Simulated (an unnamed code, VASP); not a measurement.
Two plane-wave programs on Sc2BF2

File INCAR:

```
ALGO = Normal
EDIFF = 1E-6
EDIFFG = -0.025
ENCUT = 600
GGA = PE
IBRION = 2
ISIF = 3
ISMEAR = 0
LASPH = T
LCHARG = F
LREAL = F
LWAVE = F
NELM = 60
NSW = 80
PREC = Accurate
SIGMA = 0.2
```

The input KPOINTS:

```
k-points
0
Gamma
  6 6 1
```

The input POSCAR:

```
Sc2BF2
1.0
    3.2595696757      0.0327165972      0.0596055593
   -1.6014514336      2.7783738807      0.0123501131
    0.3753104381      0.3064789336     20.7498443065
Sc B F
4 2 4
Direct
    0.0381220530     -0.0063618403      0.1673735211
    0.0144291928      0.0904180032      0.6670025411
    0.3507170222      0.7096773246      0.4073726436
    0.3069005914      0.6776677284      0.9038614445
   -0.0280606485     -0.0062197229      0.4919380250
    0.0149675977     -0.0233749521      0.9953160231
    0.0571854451      0.0444547396      0.0609439882
    0.0502848364     -0.0188873148      0.5599559151
    0.6238897307      0.2861737931      0.3588638334
    0.5715641793      0.2464522411      0.8522767148
```

Input for the unnamed code:

```yaml
crystal:
  lattice:
    - [3.2595696757, 0.0327165972, 0.0596055593]
    - [-1.6014514336, 2.7783738807, 0.0123501131]
    - [0.3753104381, 0.3064789336, 20.7498443065]
  atoms:
    - { symbol: Sc, position: [0.038122053, -0.0063618403, 0.1673735211] }
    - { symbol: Sc, position: [0.0144291928, 0.0904180032, 0.6670025411] }
    - { symbol: Sc, position: [0.3507170222, 0.7096773246, 0.4073726436] }
    - { symbol: Sc, position: [0.3069005914, 0.6776677284, 0.9038614445] }
    - { symbol: B, position: [-0.0280606485, -0.0062197229, 0.491938025] }
    - { symbol: B, position: [0.0149675977, -0.0233749521, 0.9953160231] }
    - { symbol: F, position: [0.0571854451, 0.0444547396, 0.0609439882] }
    - { symbol: F, position: [0.0502848364, -0.0188873148, 0.5599559151] }
    - { symbol: F, position: [0.6238897307, 0.2861737931, 0.3588638334] }
    - { symbol: F, position: [0.5715641793, 0.2464522411, 0.8522767148] }
basis:
  ecutwfc: 420
kpoints:
  mp_grid: { grid: [6, 6, 1] }
hamiltonian:
  xc: pbe
scf:
  occupations: { method: gaussian, width: 0.2 }
  lower_state_search: "off"
output:
  forces: true
  stress: true
  eigenvalues: true
relax:
  adjacent_minimum: "off"
  f_tol: 0.025
  max_steps: 60
  cell: { stress_tol: 0.25 }
```

Change from the starting cell: cell x2, atoms moved at random (sigma 0.1 Å) and cell strained at random (1.5 %), then relaxed without symmetry.

Alike in both runs: task relaxation of cell and atoms; functional PBE; k mesh 6 × 6 × 1; occupations gaussian, width 0.2 eV; no spin polarisation.

|  | VASP | unnamed code |
| --- | --- | --- |
| version | VASP 6.6.1 | unnamed code |
| potentials or method | VASP PAW PBE potentials, release 64 (Sc_sv, B, F) | scalar-relativistic, plane waves, PAW |
| plane-wave cutoff (eV) | 600 | 420 |
| valence electrons in the cell | 78 | 78 |

The unnamed code gave:

* gap on the k mesh at the Fermi level, each at its own relaxed structure (eV): none
* relaxed volume (Å³/atom): 18.44
* relaxed length of the cell vector where the two differ most in proportion (Å): 20.717

Which values does VASP return?

gap on the k mesh at the Fermi level, each at its own relaxed structure (eV): none; relaxed volume (Å³/atom): 17.68; relaxed length of the cell vector where the two differ most in proportion (Å): 19.862.

A gap of «none» marks a metal or a gap that the smearing closes.

The k mesh is coarse, so the values compare programs but aren't converged.

Time and hardware:

|  | unnamed code | VASP |
| --- | --- | --- |
| wall time | 5.8 min | not given |
| run on | 1 thread | 1 core |
| processor | Intel Xeon at 2.5 GHz (Skylake/Cascade Lake) | Intel Xeon 6975P-C (Granite Rapids) |
| launch command | `dft run input.yaml --threads 1 --pin off --max-ram 2560MiB --backend cpu --events-out ev --progress --plain --runs-dir out` | `mpirun -np 1 vasp_std > vasp.out` |

Each run was timed once on a host shared with other jobs, which can slow it. The unnamed code's time covers its whole relaxation, of 8 steps. The unnamed code was a development build.
